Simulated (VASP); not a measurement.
# BN (F-43m) in VASP: a series of runs

Runs on BN. Level: PBE. Tasks: single point.

All numbers are computed with VASP 6.6.1; they aren't measurements. Logs are shortened: lines on timing, memory, paths and dates and some standing lists are left out, and cuts for length are marked.

### 1 The cell of the first run

It takes space group F-43m (No. 216, cubic). The conventional cell has a = 3.615 Å, b = 3.615 Å, c = 3.615 Å, α = 90.00°, β = 90.00°, γ = 90.00°. Within 2.1 Å of B (site symmetry -43m) lie 4 N at 1.57 Å. N (site symmetry -43m) has 4 B at 1.57 Å within 2.1 Å.

### 2 Single point, PBE

The input, INCAR:

```
SYSTEM = BN
ALGO = Normal
EDIFF = 1E-6
ENCUT = 600
GGA = PE
GGA_COMPAT = .FALSE.
ISIF = 2
ISMEAR = 0
LASPH = .TRUE.
LCHARG = .FALSE.
LREAL = .FALSE.
LWAVE = .FALSE.
NBANDS = 11
NELM = 120
PREC = Accurate
SIGMA = 0.01
```

The input, KPOINTS:

```
k-points
0
G
  6 6 6
  0 0 0
```

The input, POSCAR:

```
BN
1.0
    0.0000000000      1.8075000000      1.8075000000
    1.8075000000      0.0000000000      1.8075000000
    1.8075000000      1.8075000000      0.0000000000
B N
1 1
Direct
    0.0000000000      0.0000000000      0.0000000000
    0.7500000000      0.7500000000      0.7500000000
```

Potentials or basis: VASP PAW PBE potentials, release 64 (B, N).

Run with:

```
$ cat potpaw_PBE.64/B/POTCAR potpaw_PBE.64/N/POTCAR > POTCAR
$ mpirun -np 1 vasp_std > vasp.out
```

OUTCAR:

```text
SYSTEM = BN
   EDIFF = 1E-6
   ENCUT = 600
   GGA = PE
   ISIF = 2
   ISMEAR = 0
   LASPH = .TRUE.
   LREAL = .FALSE.
   NELM = 120
   PREC = Accurate

 ion  position               nearest neighbor table
   1  0.000  0.000  0.000-   2 1.57   2 1.57   2 1.57   2 1.57
   2  0.750  0.750  0.750-   1 1.57   1 1.57   1 1.57   1 1.57

  LATTYP: Found a face centered cubic cell.
 ALAT       =     3.6150000000

  Lattice vectors:

 A1 = (   0.0000000000,   1.8075000000,   1.8075000000)
 A2 = (   1.8075000000,   0.0000000000,   1.8075000000)
 A3 = (   1.8075000000,   1.8075000000,   0.0000000000)

Analysis of symmetry for initial positions (statically):
=====================================================================
 Subroutine PRICEL returns:
 Original cell was already a primitive cell.

 Routine SETGRP: Setting up the symmetry group for a
 face centered cubic supercell.

 Subroutine GETGRP returns: Found 24 space group operations
 (whereof 24 operations were pure point group operations)
 out of a pool of 48 trial point group operations.

The static configuration has the point symmetry T_d .

Analysis of symmetry for dynamics (positions and initial velocities):
=====================================================================
 Subroutine PRICEL returns:
 Original cell was already a primitive cell.

 Routine SETGRP: Setting up the symmetry group for a
 face centered cubic supercell.

 Subroutine GETGRP returns: Found 24 space group operations
 (whereof 24 operations were pure point group operations)
 out of a pool of 48 trial point group operations.

The dynamic configuration has the point symmetry T_d .

 Subroutine INISYM returns: Found 24 space group operations
 (whereof 24 operations are pure point group operations),
 and found     1 'primitive' translations

----------------------------------------------------------------------------------------

                                     Primitive cell

  volume of cell :      11.8104

  direct lattice vectors                    reciprocal lattice vectors
     0.000000000  1.807500000  1.807500000    -0.276625173  0.276625173  0.276625173
     1.807500000  0.000000000  1.807500000     0.276625173 -0.276625173  0.276625173
     1.807500000  1.807500000  0.000000000     0.276625173  0.276625173 -0.276625173

  length of vectors
     2.556191014  2.556191014  2.556191014     0.479128854  0.479128854  0.479128854

  position of ions in fractional coordinates (direct lattice)
     0.000000000  0.000000000  0.000000000
     0.750000000  0.750000000  0.750000000

  ion indices of the primitive-cell ions
   primitive index   ion index
                 1           1
                 2           2

----------------------------------------------------------------------------------------

 KPOINTS: k-points

Automatic generation of k-mesh.
 Grid dimensions read from file:
 generate k-points for:    6    6    6

 Generating k-lattice:

  Cartesian coordinates                     Fractional coordinates (reciprocal lattice)
    -0.046104195  0.046104195  0.046104195     0.166666667  0.000000000  0.000000000
     0.046104195 -0.046104195  0.046104195     0.000000000  0.166666667  0.000000000
     0.046104195  0.046104195 -0.046104195     0.000000000  0.000000000  0.166666667

  Length of vectors
     0.079854809  0.079854809  0.079854809

  Shift w.r.t. Gamma in fractional coordinates (k-lattice)
     0.000000000  0.000000000  0.000000000

 Subroutine IBZKPT returns following result:
 ===========================================

 Found     16 irreducible k-points:

 Following reciprocal coordinates:
            Coordinates               Weight
  0.000000  0.000000  0.000000      1.000000
  0.166667  0.000000  0.000000      8.000000
  0.333333  0.000000  0.000000      8.000000
  0.500000  0.000000  0.000000      4.000000
  0.166667  0.166667  0.000000      6.000000
  0.333333  0.166667  0.000000     24.000000
[... 8 lines left out ...]
 -0.333333  0.333333  0.166667     24.000000
 -0.333333  0.500000  0.166667     12.000000
   k-points           NKPTS =     16   k-points in BZ     NKDIM =     16   number of bands    NBANDS=     11
   number of dos      NEDOS =    301   number of ions     NIONS =      2
   total plane-waves  NPLWV =   8000
   dimension x,y,z NGX =    20 NGY =   20 NGZ =   20
   dimension x,y,z NGXF=    40 NGYF=   40 NGZF=   40
   ions per type =               1   1
   NGX,Y,Z   is equivalent  to a cutoff of  13.01, 13.01, 13.01 a.u.
   NGXF,Y,Z  is equivalent  to a cutoff of  26.01, 26.01, 26.01 a.u.
 SYSTEM =  BN
   PREC   = accura    normal or accurate (medium, high low for compatibility)
   ISTART =      0    job   : 0-new  1-cont  2-samecut
   ICHARG =      2    charge: 1-file 2-atom 10-const
   ISPIN  =      1    spin polarized calculation?
   LNONCOLLINEAR =      F non collinear calculations
   LSORBIT =      F    spin-orbit coupling
   LASPH  =      T    aspherical Exc in radial PAW
   ENCUT  =  600.0 eV  44.10 Ry    6.64 a.u.   5.11  5.11  5.11*2*pi/ulx,y,z
   NELM   =    120;   NELMIN=  2; NELMDL= -5     # of ELM steps
   EDIFF  = 0.1E-05   stopping-criterion for ELM
   LREAL  =      F    real-space projection
   EDIFFG = 0.1E-04   stopping-criterion for IOM
   NSW    =      0    number of steps for IOM
   IBRION =     -1    ionic relax: 0-MD 1-quasi-New 2-CG
   NFREE  =      0    steps in history (QN), initial steepest desc. (CG)
   ISIF   =      2    stress and relaxation
   ISYM   =      2    0-nonsym 1-usesym 2-fastsym
   POTIM  = 0.5000    time-step for ionic-motion
   TEBEG  =    0.0;   TEEND  =   0.0 temperature during run
   PSTRESS=    0.0 pullay stress
   NELECT =       8.0000    total number of electrons
   NUPDOWN=      -1.0000    fix difference up-down
   EMIN   =  10.00;   EMAX   =-10.00  energy-range for DOS
   EFERMI =   0.00;   METHOD = LEGACY
   ISMEAR =     0;   SIGMA  =   0.01  broadening in eV -4-tet -1-fermi 0-gaus
   EFERMI_NEDOS =   21; number of points for ismear=-14 and -15
   IALGO  =     38    algorithm
   IMIX   =      4    mixing-type and parameters
     AMIX     =   0.40;   BMIX     =  1.00
     AMIX_MAG =   1.60;   BMIX_MAG =  1.00
  volume/ion in A,a.u.               =       5.91        39.85
  Fermi-wavevector in a.u.,A,eV,Ry     =   1.437749  2.716952 28.124920  2.067123
  Thomas-Fermi vector in A             =   2.556793
   LORBIT       =      0    0 simple, 1 ext, 2 COOP (PROOUT), +10 PAW based schemes
   GGA     = PE    functional components
   LHFCALC =     F    Hartree Fock is set to
   AEXX    =    0.0000 exact exchange contribution
   IVDW    =     0    specifies the selected vdW correction
   LEPSILON=     F    determine dielectric tensor
   LRPA    =     F    only Hartree local field effects (RPA)
 non-spin polarized calculation
 Gauss-broadening in eV      SIGMA  =   0.01
  energy-cutoff  :      600.00
  volume of cell :       11.81
 maximum number of plane-waves:       411
   NGX = 11   NGY = 11   NGZ = 11

 number of electron       7.9999999 magnetization

 Free energy of the ion-electron system (eV)
  ---------------------------------------------------
  ext. energy  EPLUGINS =         0.00000000
  ---------------------------------------------------
  free energy    TOTEN  =       -17.44951433 eV

  energy without entropy =      -17.44951433  energy(sigma->0) =      -17.44951433

 E-fermi :   7.4905     XC(G=0): -12.8214

 val. band max:        7.4053871325   @ k =   0.0000   0.0000   0.0000
 cond. band min:      11.8629411422   @ k =   0.5000   0.5000   0.0000
 fundamental gap:      4.4575540097
 Fermi energy:         7.4904567577

 k-point     1 :       0.0000    0.0000    0.0000
  band No.  band energies     occupation
      1     -12.8265      2.00000
      2       7.4054      2.00000
      3       7.4054      2.00000
      4       7.4054      2.00000
      5      16.2229      0.00000
      6      16.2229      0.00000
      7      16.2229      0.00000
      8      17.7548      0.00000
      9      32.1557      0.00000
     10      35.1694      0.00000
     11      35.1694      0.00000

 k-point     2 :       0.1667    0.0000    0.0000
  band No.  band energies     occupation
      1     -12.1568      2.00000
      2       4.3929      2.00000
      3       6.7850      2.00000
      4       6.7850      2.00000
      5      16.7489      0.00000
      6      17.1344      0.00000
      7      17.1344      0.00000
      8      19.6441      0.00000
      9      31.4002      0.00000
     10      31.4057      0.00000
     11      31.4057      0.00000

 k-point     3 :       0.3333    0.0000    0.0000
  band No.  band energies     occupation
      1     -10.2940      2.00000
      2      -0.4637      2.00000
      3       5.8441      2.00000
      4       5.8441      2.00000
      5      17.3130      0.00000
      6      18.0552      0.00000
      7      18.0552      0.00000
      8      21.9395      0.00000
      9      30.6304      0.00000
     10      31.7976      0.00000
     11      31.7976      0.00000

 k-point     4 :       0.5000    0.0000    0.0000
  band No.  band energies     occupation
      1      -8.6092      2.00000
      2      -3.2866      2.00000
      3       5.4649      2.00000
      4       5.4649      2.00000
      5      17.5497      0.00000
      6      18.1093      0.00000
      7      18.1093      0.00000
      8      22.6623      0.00000
      9      30.8601      0.00000
     10      34.1946      0.00000
     11      34.3103      0.00000
[... 127 lines left out ...]
 k-point    14 :       0.5000    0.3333    0.1667
  band No.  band energies     occupation
      1      -8.8066      2.00000
      2      -0.0393      2.00000
      3       1.9661      2.00000
      4       3.8647      2.00000
      5      16.1803      0.00000
      6      19.2987      0.00000
      7      20.5533      0.00000
      8      22.9673      0.00000
      9      27.0812      0.00000
     10      32.9979      0.00000
     11      35.6446      0.00000

 k-point    15 :      -0.3333    0.3333    0.1667
  band No.  band energies     occupation
      1      -7.4696      2.00000
      2      -1.5510      2.00000
      3       1.3459      2.00000
      4       2.9090      2.00000
      5      16.8953      0.00000
      6      19.2108      0.00000
      7      22.3528      0.00000
      8      23.7899      0.00000
      9      25.5151      0.00000
     10      33.1086      0.00000
     11      35.4923      0.00000

 k-point    16 :      -0.3333    0.5000    0.1667
  band No.  band energies     occupation
      1      -7.0146      2.00000
      2      -0.7858      2.00000
      3       1.2114      2.00000
      4       1.2538      2.00000
      5      15.1754      0.00000
      6      19.4213      0.00000
      7      22.4869      0.00000
      8      24.1929      0.00000
      9      26.9772      0.00000
     10      33.2810      0.00000
     11      37.5961      0.00000

------------------------ aborting loop because EDIFF is reached ----------------------------------------

  FORCE on cell =-STRESS in cart. coord.  units (eV):
  Direction    XX          YY          ZZ          XY          YZ          ZX
  --------------------------------------------------------------------------------------
  -------------------------------------------------------------------------------------
  Total        0.2250792      0.2250792      0.2250792      0.0000000      0.0000000      0.0000000
  in kB       30.5338133     30.5338133     30.5338133      0.0000000      0.0000000      0.0000000
  external PRESSURE =      30.5338133 kB  Pullay stress =       0.0000000 kB

 VOLUME and BASIS-vectors are now :
 -----------------------------------------------------------------------------
  energy-cutoff  :      600.00
  volume of cell :       11.81
      direct lattice vectors                 reciprocal lattice vectors
     0.000000000  1.807500000  1.807500000    -0.276625173  0.276625173  0.276625173
     1.807500000  0.000000000  1.807500000     0.276625173 -0.276625173  0.276625173
     1.807500000  1.807500000  0.000000000     0.276625173  0.276625173 -0.276625173

 POSITION                                       TOTAL-FORCE (eV/Angst)
 -----------------------------------------------------------------------------------
      0.00000      0.00000      0.00000        -0.000000     -0.000000     -0.000000
      2.71125      2.71125      2.71125         0.000000      0.000000      0.000000
 -----------------------------------------------------------------------------------
    total drift:                               -0.000000     -0.000000     -0.000000

  FREE ENERGIE OF THE ION-ELECTRON SYSTEM (eV)
  ---------------------------------------------------
  free  energy   TOTEN  =       -17.4495143308 eV

  energy  without entropy=      -17.4495143308  energy(sigma->0) =      -17.44951433
```

Run time: 2.8 s. Hardware: 1 thread of Intel Xeon 8481C, shared host; peak memory 0.11 GiB.

What came out:

- Free energy: -17.4495 eV
- Pressure: 3.1 GPa
- Band gap on the k mesh: 4.46 eV (least direct gap 8.82 eV)

Caveat: the k points lie up to 0.50 Å⁻¹ apart. PBE gaps usually lie below the measured ones, often by a third to a half.

### 3 Single point, PBE

The input, INCAR:

```
  PREC = Accurate
  ENCUT = 600
  EDIFF = 1E-6
  ISMEAR = 0
  SIGMA = 0.01
  LREAL = F
  LASPH = T
  NELM = 120
  ALGO = Normal
  ISIF = 2
  LWAVE = F
  LCHARG = F
  GGA = PE
  NBANDS = 11
  GGA_COMPAT = F
```

The input, KPOINTS:

```
Automatic mesh
0
Gamma
  10 10 10
```

POSCAR is that of step 2.

Potentials or basis: VASP PAW PBE potentials, release 64 (B, N).

Run with:

```
$ cat potpaw_PBE.64/B/POTCAR potpaw_PBE.64/N/POTCAR > POTCAR
$ mpirun -np 1 vasp_std > vasp.out
```

Wall time 5.3 s (1 thread of Intel Xeon (Emerald Rapids), shared host); peak memory 0.12 GiB.

Results (log left out):

| Quantity | Value |
| --- | --- |
| Free energy | -17.4534 eV |
| Pressure | 3.0 GPa |
| Band gap on the k mesh | 4.46 eV (least direct gap 8.82 eV) |

Levels at points of the mesh, in eV from the valence-band top:
| k point | band 1 | band 2 | band 3 | band 4 | band 5 | band 6 | band 7 | band 8 | band 9 |
| --- | --- | --- | --- | --- | --- | --- | --- | --- | --- |
| (0.00, 0.00, 0.00) | -20.23 | 0.00 | 0.00 | 0.00 | 8.82 | 8.82 | 8.82 | 10.35 | 24.75 |
| (0.50, 0.00, 0.00) | -16.01 | -10.69 | -1.94 | -1.94 | 10.15 | 10.71 | 10.71 | 15.26 | 23.46 |
| (0.50, 0.50, 0.00) | -14.65 | -8.92 | -4.90 | -4.90 | 4.46 | 9.23 | 17.92 | 17.92 | 20.78 |

Caveat: the cell stands under pressure.

### 4 Single point, PBE

The input, INCAR:

```
PREC = Accurate
ENCUT = 600
EDIFF = 1E-6
ISMEAR = 0
SIGMA = 0.01
LREAL = False
LASPH = True
NELM = 120
ALGO = Normal
ISIF = 2
LWAVE = False
LCHARG = False
GGA = PE
NBANDS = 11
GGA_COMPAT = False
```

The input, KPOINTS:

```
Automatic mesh
0
Gamma
  12 12 12
```

POSCAR is that of step 3.

Run with:

```
$ cat potpaw_PBE.64/B/POTCAR potpaw_PBE.64/N/POTCAR > POTCAR
$ mpirun -np 1 vasp_std > vasp.out
```

It took 9.9 s on 1 thread of Intel Xeon 8481C, shared host; peak memory 0.12 GiB.

Results (log left out):

```yaml
Free_energy: -17.4534 eV
Pressure: 3.0 GPa
Band_gap_on_the_k_mesh: 4.46 eV (least direct gap 8.82 eV)
```

Levels at points of the mesh, in eV from the valence-band top:
| k point | band 1 | band 2 | band 3 | band 4 | band 5 | band 6 | band 7 | band 8 | band 9 |
| --- | --- | --- | --- | --- | --- | --- | --- | --- | --- |
| (0.00, 0.00, 0.00) | -20.23 | 0.00 | 0.00 | 0.00 | 8.82 | 8.82 | 8.82 | 10.35 | 24.75 |
| (0.50, 0.00, 0.00) | -16.01 | -10.69 | -1.94 | -1.94 | 10.15 | 10.71 | 10.71 | 15.26 | 23.46 |
| (0.50, 0.50, 0.00) | -14.65 | -8.92 | -4.90 | -4.90 | 4.46 | 9.23 | 17.92 | 17.92 | 20.78 |

Caveat: the cell stands under pressure.

### 5 Summary

| k mesh | gap on the mesh (eV) | pressure (GPa) |
| --- | --- | --- |
| 6 × 6 × 6 | 4.46 | 3.1 |
| 10 × 10 × 10 | 4.46 | 3.0 |
| 12 × 12 × 12 | 4.46 | 3.0 |

Alike in all rows: task single point; level PBE; potentials or basis VASP PAW PBE potentials, release 64 (B, N); no spin polarisation; cell as given; cutoff (eV) 600; smearing gaussian 0.01 eV.

Caveats: some runs use coarse meshes; the cell stands under pressure (at least some runs).

Total energies depend on the potentials used, so only differences within one code and one set of settings carry meaning.
